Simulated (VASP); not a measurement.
# ZrS2: electric field gradients with PBE

The system is ZrS2.

```
CELL_PARAMETERS angstrom
3.63000 0.05445 0.05445
-1.76784 3.11645 0.01993
0.08775 0.08775 5.85000
ATOMIC_POSITIONS crystal
Zr 0.00000 0.00000 0.00000
S 0.33333 0.66667 0.24920
S 0.66667 0.33333 0.75080
```

This cell differs from its parent crystal: equal xy, yz and zx shear strains of +3 %.

| Item | Value |
| --- | --- |
| Program | VASP 6.6.1 |
| Task | electric field gradients |
| Functional | PBE |
| Potentials or basis | VASP PAW PBE potentials, release 64 (Zr_sv, S) |
| Cutoff | 400 eV |
| k mesh | 10 × 10 × 5 |
| Occupations | fermi-dirac, width 0.01 eV |
| Spin | no spin polarisation |
| Dipole correction | no |
| Further INCAR settings | ALGO = Normal; EDIFF = 1e-08; NBANDS = 19 |

```json
{"Pressure": "3.1 GPa", "Largest force": "0.391 eV/Å", "Band gap on the k mesh": "0.68 eV (least direct gap 1.36 eV)", "Largest electric field gradient by atom": "Zr +34.5; S +12.7 V/Å²"}
```

Forces in eV/Å, atoms in the order of the input:
```
Zr   0.000  0.000  0.000
S   -0.212 -0.305  0.123
S    0.212  0.305 -0.123
```

Stress tensor (GPa, compression positive):
```
 3.97 -1.07 -1.62
-1.07  2.54 -2.32
-1.62 -2.32  2.75
```

Levels at points of the mesh, in eV from the valence-band top:
```
           k point  band 9  band 10  band 11  band 12  band 13  band 14  band 15  band 16
(0.00, 0.00, 0.00)   -2.73    -0.25    -0.06     0.00     1.36     1.66     2.23     4.73
(0.50, 0.00, 0.00)   -2.64    -2.35    -2.06    -1.18     0.91     3.24     3.59     5.59
(0.00, 0.50, 0.00)   -2.75    -2.55    -1.95    -1.29     1.04     3.22     3.79     5.74
(0.50, 0.50, 0.00)   -2.70    -2.54    -1.92    -1.41     0.98     3.31     3.76     5.74
```

Electric field gradients, principal values (V/Å²):
```
atom   least   middle  greatest (by size)
1 Zr  -9.788  -24.728              34.516
 2 S  -3.391   -9.344              12.735
 3 S  -3.391   -9.344              12.735
```

Run time: 4.2 min on 1 thread of Oxide Virtual Turin-like Processor, on a shared host, peak memory 0.27 GiB.

Caveat: the cell differs from its parent crystal (equal xy, yz and zx shear strains of +3 %); the cell stands under pressure; semilocal functionals underestimate gaps, and a narrow one can read as zero; without QUAD_EFG the Cq values of the log hold for a quadrupole moment of 1 mb, not for the nuclei. A k mesh can miss the band edges.
